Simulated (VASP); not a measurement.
# SnO (F-43m) in VASP: notebook

Runs on SnO. Level: LDA. Tasks: vibrations by perturbation theory, elastic constants.

Program: VASP 6.6.1. These are calculated values, not measurements. Logs are shortened: lines on timing, memory, paths and dates and some standing lists are left out, and cuts for length are marked.

**1. The cell of the first run**

It takes space group F-43m (No. 216, cubic). The conventional cell has a = 5.346 Å, b = 5.346 Å, c = 5.346 Å, α = 90.00°, β = 90.00°, γ = 90.00°. Sn (site symmetry -43m) has 4 O at 2.32 Å within 3.1 Å. Within 3.1 Å of O (site symmetry -43m) lie 4 Sn at 2.32 Å.

**2. Vibrations by perturbation theory, LDA**

INCAR reads:

```
PREC     = Accurate       # precision mode
ENCUT    = 520            # plane-wave cutoff, eV
EDIFF    = 1E-8           # SCF threshold, eV
ISMEAR   = -1             # smearing method
SIGMA    = 0.15           # smearing width, eV
LREAL    = F              # projectors in reciprocal space
LASPH    = T              # aspherical terms in the spheres
NELM     = 80             # most SCF steps
ALGO     = Normal         # electronic algorithm
ISIF     = 2              # what is computed and relaxed
LWAVE    = F              # write WAVECAR
LCHARG   = T              # write CHGCAR
GGA      = CA             # functional
NBANDS   = 17             # bands
IBRION   = 8              # ionic algorithm
NSW      = 1              # ionic steps
```

KPOINTS reads:

```
Automatic mesh
0
Gamma
  10 10 10
```

POSCAR reads:

```
SnO
1.0
    0.0000000000      2.6732000000      2.6732000000
    2.6732000000      0.0000000000      2.6732000000
    2.6732000000      2.6732000000      0.0000000000
Sn O
1 1
Direct
    0.0000000000      0.0000000000      0.0000000000
    0.2500000000      0.2500000000      0.2500000000
```

Potentials or basis: VASP PAW LDA potentials, release 64 (Sn_d, O).

Run with:

```console
$ cat potpaw_LDA.64/Sn_d/POTCAR potpaw_LDA.64/O/POTCAR > POTCAR
$ mpirun -np 1 vasp_std > vasp.out
```

OUTCAR:

```text
PREC = Accurate
   ENCUT = 520
   EDIFF = 1E-8
   ISMEAR = -1
   LREAL = F
   LASPH = T
   NELM = 80
   ISIF = 2
   GGA = CA
   IBRION = 8
   NSW = 1

 ion  position               nearest neighbor table
   1  0.000  0.000  0.000-   2 2.32   2 2.32   2 2.32   2 2.32
   2  0.250  0.250  0.250-   1 2.32   1 2.32   1 2.32   1 2.32

  LATTYP: Found a face centered cubic cell.
 ALAT       =     5.3464000000

  Lattice vectors:

 A1 = (   0.0000000000,   2.6732000000,   2.6732000000)
 A2 = (   2.6732000000,   0.0000000000,   2.6732000000)
 A3 = (   2.6732000000,   2.6732000000,   0.0000000000)

Analysis of symmetry for initial positions (statically):
=====================================================================
 Subroutine PRICEL returns:
 Original cell was already a primitive cell.

 Routine SETGRP: Setting up the symmetry group for a
 face centered cubic supercell.

 Subroutine GETGRP returns: Found 24 space group operations
 (whereof 24 operations were pure point group operations)
 out of a pool of 48 trial point group operations.

The static configuration has the point symmetry T_d .

Analysis of symmetry for dynamics (positions and initial velocities):
=====================================================================
 Subroutine PRICEL returns:
 Original cell was already a primitive cell.

 Routine SETGRP: Setting up the symmetry group for a
 face centered cubic supercell.

 Subroutine GETGRP returns: Found 24 space group operations
 (whereof 24 operations were pure point group operations)
 out of a pool of 48 trial point group operations.

The dynamic configuration has the point symmetry T_d .

 Subroutine INISYM returns: Found 24 space group operations
 (whereof 24 operations are pure point group operations),
 and found     1 'primitive' translations

----------------------------------------------------------------------------------------

                                     Primitive cell

  volume of cell :      38.2054

  direct lattice vectors                    reciprocal lattice vectors
     0.000000000  2.673200000  2.673200000    -0.187041748  0.187041748  0.187041748
     2.673200000  0.000000000  2.673200000     0.187041748 -0.187041748  0.187041748
     2.673200000  2.673200000  0.000000000     0.187041748  0.187041748 -0.187041748

  length of vectors
     3.780475695  3.780475695  3.780475695     0.323965810  0.323965810  0.323965810

  position of ions in fractional coordinates (direct lattice)
     0.000000000  0.000000000  0.000000000
     0.250000000  0.250000000  0.250000000

  ion indices of the primitive-cell ions
   primitive index   ion index
                 1           1
                 2           2

----------------------------------------------------------------------------------------

 KPOINTS: Automatic mesh

Automatic generation of k-mesh.
 Grid dimensions read from file:
 generate k-points for:   10   10   10

 Generating k-lattice:

  Cartesian coordinates                     Fractional coordinates (reciprocal lattice)
    -0.018704175  0.018704175  0.018704175     0.100000000  0.000000000  0.000000000
     0.018704175 -0.018704175  0.018704175     0.000000000  0.100000000  0.000000000
     0.018704175  0.018704175 -0.018704175     0.000000000  0.000000000  0.100000000

  Length of vectors
     0.032396581  0.032396581  0.032396581

  Shift w.r.t. Gamma in fractional coordinates (k-lattice)
     0.000000000  0.000000000  0.000000000

 Subroutine IBZKPT returns following result:
[... 72 lines left out ...]
  Thomas-Fermi vector in A             =   2.449302
   LORBIT       =      0    0 simple, 1 ext, 2 COOP (PROOUT), +10 PAW based schemes
   GGA     = CA    functional components
   LHFCALC =     F    Hartree Fock is set to
   AEXX    =    0.0000 exact exchange contribution
   IVDW    =     0    specifies the selected vdW correction
   LEPSILON=     F    determine dielectric tensor
   LRPA    =     F    only Hartree local field effects (RPA)
 non-spin polarized calculation
  energy-cutoff  :      520.00
  volume of cell :       38.21
 maximum number of plane-waves:      1056
   NGX = 13   NGY = 13   NGZ = 13

--------------------------------------- Ionic step        1  -------------------------------------------

 number of electron      19.9999995 magnetization

 Free energy of the ion-electron system (eV)
  ---------------------------------------------------
  ext. energy  EPLUGINS =         0.00000000
  ---------------------------------------------------
  free energy    TOTEN  =       -11.82254036 eV

  energy without entropy =      -11.78676090  energy(sigma->0) =      -11.80465063

 E-fermi :   6.2923     XC(G=0): -10.2698

 val. band max:        6.2038254149   @ k =  -0.4000   0.5000   0.1000
 cond. band min:       6.3126324361   @ k =  -0.3000   0.5000   0.2000
 fundamental gap:      0.1088070212
 Fermi energy:         6.2922821088

 k-point     1 :       0.0000    0.0000    0.0000
  band No.  band energies     occupation
      1     -15.4252      2.00000
      2     -15.4252      2.00000
      3     -15.4252      2.00000
      4     -15.3620      2.00000
      5     -15.3620      2.00000
      6     -12.7555      2.00000
[... 457 lines left out ...]
      4     -15.3659      2.00000
      5     -15.3400      2.00000
      6     -11.9952      2.00000
[... 9 lines left out ...]
     16      20.4582      0.00000
     17      21.4636      0.00000

 [... further k-points ...]

------------------------ aborting loop because EDIFF is reached ----------------------------------------

  FORCE on cell =-STRESS in cart. coord.  units (eV):
  Direction    XX          YY          ZZ          XY          YZ          ZX
  --------------------------------------------------------------------------------------
  -------------------------------------------------------------------------------------
  Total       -0.2209822     -0.2209822     -0.2209822     -0.0000000     -0.0000000     -0.0000000
  in kB       -9.2670946     -9.2670946     -9.2670946     -0.0000000     -0.0000000     -0.0000000
  external PRESSURE =      -9.2670946 kB  Pullay stress =       0.0000000 kB

 VOLUME and BASIS-vectors are now :
 -----------------------------------------------------------------------------
  energy-cutoff  :      520.00
  volume of cell :       38.21
      direct lattice vectors                 reciprocal lattice vectors
     0.000000000  2.673200000  2.673200000    -0.187041748  0.187041748  0.187041748
     2.673200000  0.000000000  2.673200000     0.187041748 -0.187041748  0.187041748
     2.673200000  2.673200000  0.000000000     0.187041748  0.187041748 -0.187041748

 POSITION                                       TOTAL-FORCE (eV/Angst)
 -----------------------------------------------------------------------------------
      0.00000      0.00000      0.00000        -0.000000      0.000000      0.000000
      1.33660      1.33660      1.33660         0.000000     -0.000000     -0.000000
 -----------------------------------------------------------------------------------
    total drift:                               -0.000000     -0.000000     -0.000000

  FREE ENERGIE OF THE ION-ELECTRON SYSTEM (eV)
  ---------------------------------------------------
  free  energy   TOTEN  =       -11.8225403619 eV

  energy  without entropy=      -11.7867608983  energy(sigma->0) =      -11.80465063

[... ionic steps 2 to 3 ...]

--------------------------------------- Ionic step        4  -------------------------------------------

------------------------ aborting loop because EDIFF is reached ----------------------------------------

[... ionic steps 5 to 6 ...]

--------------------------------------- Ionic step        7  -------------------------------------------

 Free energy of the ion-electron system (eV)
  ---------------------------------------------------
  ---------------------------------------------------
  free energy    TOTEN  =        -0.35823375 eV

  energy without entropy =       -0.35823375

------------------------ aborting loop because EDIFF is reached ----------------------------------------

 INTERNAL STRAIN TENSOR  FOR ION    2  DIRECTION 1   (eV/Angst):
 -----------------------------------------------------------------------------
     0.00177  0.00000  0.00000
     0.00000  0.00237 -3.20882
     0.00000 -3.20882  0.00237

 INTERNAL STRAIN TENSOR FOR ION    2 for displacements in x,y,z  (eV/Angst):
          X           Y           Z          XY          YZ          ZX
  --------------------------------------------------------------------------------
  x     0.00000     0.00000     0.00000     0.00000    -3.20882     0.00000
  y    -0.00000     0.00000    -0.00000     0.00000     0.00000    -3.20882
  z     0.00000     0.00000     0.00000    -3.20882     0.00000     0.00000

 SECOND DERIVATIVES (NOT SYMMETRIZED)
 ------------------------------------
               1X          1Y          1Z          2X          2Y          2Z
  1X    -2.345099    0.000000    0.000000    2.345099    0.000000    0.000000
  1Y     0.000000   -2.345099    0.000000    0.000000    2.345099    0.000000
  1Z     0.000000    0.000000   -2.345099    0.000000    0.000000    2.345099
  2X     2.387942    0.000000    0.000000   -2.387942    0.000000    0.000000
  2Y     0.000000    2.387942    0.000000    0.000000   -2.387942    0.000000
  2Z     0.000000    0.000000    2.387942    0.000000    0.000000   -2.387942

 Eigenvectors and eigenvalues of the dynamical matrix
 ----------------------------------------------------

   1 f  =    6.426840 THz    40.381028 2PiTHz  214.376315 cm-1    26.579264 meV
             X         Y         Z           dx          dy          dz
      0.000000  0.000000  0.000000    -0.341904    0.000000    0.000000
      1.336600  1.336600  1.336600     0.939735    0.000000    0.000000
[... 21 lines left out ...]
   6 f/i=    0.018692 THz     0.117445 2PiTHz    0.623495 cm-1     0.077304 meV
             X         Y         Z           dx          dy          dz
      0.000000  0.000000  0.000000    -0.000000   -0.939735    0.000000
      1.336600  1.336600  1.336600     0.000000   -0.341904    0.000000

--------------------------------------------------------------------------------------------------------

 ELASTIC MODULI CONTR FROM IONIC RELAXATION (kBar)
 Direction    XX          YY          ZZ          XY          YZ          ZX
 --------------------------------------------------------------------------------
 XX          -0.0000     -0.0000     -0.0000      0.0000      0.0000     -0.0000
 YY          -0.0000     -0.0000     -0.0000      0.0000      0.0000     -0.0000
 ZZ          -0.0000     -0.0000     -0.0000      0.0000      0.0000     -0.0000
 XY           0.0000      0.0000      0.0000   -176.0425      0.0000      0.0000
 YZ           0.0000      0.0000      0.0000      0.0000   -176.0425      0.0000
 ZX          -0.0000     -0.0000     -0.0000      0.0000      0.0000   -176.0425
 --------------------------------------------------------------------------------
```

It took 3.3 min on 1 thread of AMD EPYC 9R45 (Zen 5), shared host; peak memory 0.33 GiB.

Results:

```
Highest phonon frequency at Γ, LO-TO splitting left out : 214 cm⁻¹
```

Phonon frequencies in cm⁻¹ (negative: imaginary):
```
              q point           frequencies
(0.000, 0.000, 0.000)  -1 -1 -1 214 214 214
```

Caveat: spin-orbit coupling is left out, which moves the levels of the heavy elements.

**3. Elastic constants, LDA**

INCAR reads:

```
SYSTEM = SnO
ALGO = Normal ; EDIFF = 1E-8
ENCUT = 600 ; IBRION = 6
ISIF = 3 ; ISMEAR = -1
LASPH = .True. ; LCHARG = .False.
LREAL = .False. ; LWAVE = .False.
NELM = 60 ; NFREE = 2
NSW = 1 ; POTIM = 0.015
PREC = Accurate ; SIGMA = 0.15
```

KPOINTS reads:

```
k-points
0
Gamma
  10 10 10
  0 0 0
```

POSCAR is that of step 2.

Potentials or basis: VASP PAW LDA potentials, release 64 (Sn_d, O).

Run with:

```console
$ cat potpaw_LDA.64/Sn_d/POTCAR potpaw_LDA.64/O/POTCAR > POTCAR
$ mpirun -np 1 vasp_std > vasp.out
```

Run time: 12 min. Hardware: 1 thread of AMD EPYC 9R45 (Zen 5), shared host; peak memory 0.38 GiB.

The run converged. Its results:

| Property | Result |
| --- | --- |
| Elastic constants C11, C12, C44 | 72, 69, -35 GPa |
| Voigt bulk modulus | 70 GPa |
| Highest phonon frequency at Γ, LO-TO splitting left out | 214 cm⁻¹ |

Phonon frequencies in cm⁻¹ (negative: imaginary):
| q point | frequencies |
| --- | --- |
| (0.000, 0.000, 0.000) | 0 0 0 214 214 214 |

Elastic tensor in Voigt notation (GPa, in the Cartesian axes of the cell as first typed):
```
 72  69  69   0   0   0
 69  72  69   0   0   0
 69  69  72   0   0   0
  0   0   0 -35   0   0
  0   0   0   0 -35   0
  0   0   0   0   0 -35
```

Clamped-ion elastic tensor (GPa):
```
 72  69  69   0   0   0
 69  72  69   0   0   0
 69  69  72   0   0   0
  0   0   0 -18   0   0
  0   0   0   0 -18   0
  0   0   0   0   0 -18
```

On the elastic constants: the cell is under a tension of 0.99 GPa (a pressure of −0.99 GPa), the mean of the first three numbers on OUTCAR's first "in kB" line. That line isn't among those quoted here. By the convention of its IBRION = 6 tables, VASP leaves the pressure out of the nine constants of the upper-left block (C11, C12, …, C33). The slopes of stress against strain, which give the moduli and decide stability, include it. So 0.99 GPa was taken from those nine, and the others, such as C44, are unchanged. That makes C11 72 GPa in place of 73, and the Voigt bulk modulus 70 GPa in place of 71.

Caveat: the elastic tensor has a negative eigenvalue, so either the cell is unstable as it stands or the mesh is too thin; spin-orbit coupling is left out, which moves the levels of the heavy elements.
